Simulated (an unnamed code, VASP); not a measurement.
# In: VASP beside the unnamed code

```xyz
4
Lattice="3.4778 0.0000 0.0000 -1.7389 3.0118 0.0000 0.0000 0.0000 11.2961" Properties=species:S:1:pos:R:3 pbc="T T T"
In    0.0000    0.0000    0.0000
In    0.0000    0.0000    5.6480
In    0.0000    2.0079    2.8240
In    1.7389    1.0039    8.4721
```

Alike in both runs: task single point; functional revPBE; k mesh 12 × 12 × 4; occupations fermi-dirac, width 0.1 eV; no spin polarisation.

|  | VASP | unnamed code |
| --- | --- | --- |
| version | VASP 6.6.1 | unnamed code |
| potentials or method | VASP PAW PBE potentials, release 64 (In_d) | plane waves (420 eV) with PAW, scalar-relativistic |
| plane-wave cutoff (eV) | 520 | 420 |
| valence electrons in the cell | 52 | 52 |

|  | VASP | unnamed code | unnamed code less VASP |
| --- | --- | --- | --- |
| pressure (GPa) | -1.1 | -1.1 | +0.03 |

VASP's potentials were made for PBE, not for revPBE. The functional is the same, so the differences come from potentials, cutoffs and numerics.

How long it took:

|  | VASP | unnamed code |
| --- | --- | --- |
| wall time | not given | 6.1 s |
| run on | 1 core | 2 threads |
| processor | AMD EPYC 7R13 (Zen 3) | Arm Neoverse V2 |
| launch command | `mpirun -np 1 vasp_std > vasp.out` | not recorded |

Each run was timed once on a shared host, so it is rough. A time includes anything else that the run computed. The unnamed code was a development build.
